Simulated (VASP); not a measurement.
Here is a VASP 6.6.1 calculation.

The input INCAR:

```
SYSTEM = TePb
PREC = Accurate ; ENCUT = 500
EDIFF = 1E-7 ; ISMEAR = 1
SIGMA = 0.02 ; LREAL = .False.
LASPH = .True. ; NELM = 120
ALGO = Normal ; ISIF = 3
LWAVE = .False. ; LCHARG = .False.
GGA = RP ; IBRION = 2
NSW = 80 ; EDIFFG = -0.01
GGA_COMPAT = .False. ; NELMIN = 4
```

KPOINTS

```
Automatic mesh
0
Gamma
  5 5 5
  0 0 0
```

File POSCAR:

```
TePb
1.0
    0.0000000000      3.2310000000      3.2310000000
    3.2310000000      0.0000000000      3.2310000000
    3.2310000000      3.2310000000      0.0000000000
Te Pb
1 1
Direct
    0.5000000000      0.5000000000      0.5000000000
    0.0000000000      0.0000000000      0.0000000000
```

Potentials or basis: VASP PAW PBE potentials, release 64 (Te, Pb_d).

Launch:

```sh
$ cat potpaw_PBE.64/Te/POTCAR potpaw_PBE.64/Pb_d/POTCAR > POTCAR
$ mpirun -np 1 vasp_std > vasp.out
```

Problem. Predict the space group after relaxing (to 0.1 Å).

Solution. Fm-3m (No. 225).

Problem. What does it give for the relaxed cell?

Solution. a = 4.704 Å, b = 4.704 Å, c = 4.704 Å, α = 60.00°, β = 60.00°, γ = 60.00°.

Problem. Predict the relaxed volume.

Solution. 36.81 Å³/atom.

The path:
| step | energy change (eV) | largest force (eV/Å) | pressure (GPa) | volume (Å³) |
| --- | --- | --- | --- | --- |
| 1 | 0.0000 | 0.0000 | 3.62 | 67.46 |
| 2 | -0.0610 | 0.0000 | -0.67 | 75.19 |
| 3 | -0.0643 | 0.0000 | 0.02 | 73.61 |

Caveat: the PAW data sets were made with another functional, which shifts forces and pressure a little. Zero-point motion and thermal expansion aren't in these numbers.

Run time: the RPBE cell relaxation behind this (2 atoms in its input) took 30 s of wall time on one MPI rank of Intel Xeon 8481C. The host was shared with other jobs.
